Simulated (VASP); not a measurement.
Here is a VASP 6.6.1 calculation.

The input INCAR:

```
ALGO = Normal ; EDIFF = 1E-6
ENCUT = 520 ; GGA = PE
ISIF = 2 ; ISMEAR = 0
LASPH = True ; LCHARG = False
LREAL = False ; LWAVE = False
NBANDS = 30 ; NELM = 60
PREC = Accurate ; SIGMA = 0.02
```

KPOINTS

```
k-points
0
Gamma
  8 8 8
```

POSCAR

```
ScAl3N4
1.0
   -3.2258116635      0.0000000000      0.0000000000
    0.0000000000      5.6293134963      0.0001898576
    1.6129058318     -2.8148289222     -5.0978328942
Sc Al N
1 3 4
Direct
    0.0047800577      0.3349372175      0.0095601154
    0.5002747102      0.8367862527      0.0005494204
    0.7532901440      0.4166643156      0.5065802880
    0.2456363809      0.9163594374      0.4912727617
    0.8000767317      0.1306713020      0.6001534635
    0.3065379915      0.6433388059      0.6130759830
    0.5679241546      0.2140858845      0.1358483093
    0.0574798293      0.7431567846      0.1149596586
```

Potentials or basis: VASP PAW PBE potentials, release 64 (Sc_sv, Al, N).

Run with:

```sh
$ cat potpaw_PBE.64/Sc_sv/POTCAR potpaw_PBE.64/Al/POTCAR potpaw_PBE.64/N/POTCAR > POTCAR
$ mpirun -np 1 vasp_std > vasp.out
```

(1) What does it give for the band gap on the k mesh?

(2) Predict the largest force.

Answers

(1) 3.59 eV (least direct gap 3.71 eV).

(2) 0.075 eV/Å.

The PBE single point behind this (8 atoms in its input) needed 3.9 min (wall time) on one MPI rank of Intel Xeon 8481C. The host was shared, so the time is rough.
